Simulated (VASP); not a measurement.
Here is a VASP 6.6.1 calculation.

The input INCAR:

```
SYSTEM = Os
PREC     = Accurate       ! precision mode
ENCUT    = 600            ! plane-wave cutoff, eV
EDIFF    = 1E-6           ! SCF threshold, eV
ISMEAR   = 0              ! smearing method
SIGMA    = 0.1            ! smearing width, eV
LREAL    = .False.        ! projectors in reciprocal space
LASPH    = .True.         ! aspherical terms in the spheres
NELM     = 120            ! most SCF steps
ALGO     = Normal         ! electronic algorithm
ISIF     = 2              ! what is computed and relaxed
LWAVE    = .False.        ! write WAVECAR
LCHARG   = .False.        ! write CHGCAR
NBANDS   = 10             ! bands
GGA_COMPAT= .False.
```

The input KPOINTS:

```
Automatic mesh
0
Gamma
  20 20 20
  0 0 0
```

The input POSCAR:

```
Os
1.0
   -1.5234320785      1.5234320785      1.5234320785
    1.5234320785     -1.5234320785      1.5234320785
    1.5234320785      1.5234320785     -1.5234320785
Os
1
Direct
    0.0000000000      0.0000000000      0.0000000000
```

Potentials or basis: VASP PAW LDA potentials, release 64 (Os).

Launch:

```console
$ cat potpaw_LDA.64/Os/POTCAR > POTCAR
$ mpirun -np 1 vasp_std > vasp.out
```

**Question.** Estimate the pressure.

**Answer.** 1.3 GPa.

**Question.** Estimate the band gap on the k mesh.

**Answer.** Zero (bands 4 and 5 overlap by 4.78 eV).

Caveat: spin-orbit coupling is left out, which moves the levels of the heavy elements.

Timing: the LDA single point behind this took 20 s (wall time) on one MPI rank of Intel Xeon 8481C. The host was shared, so the time is rough.
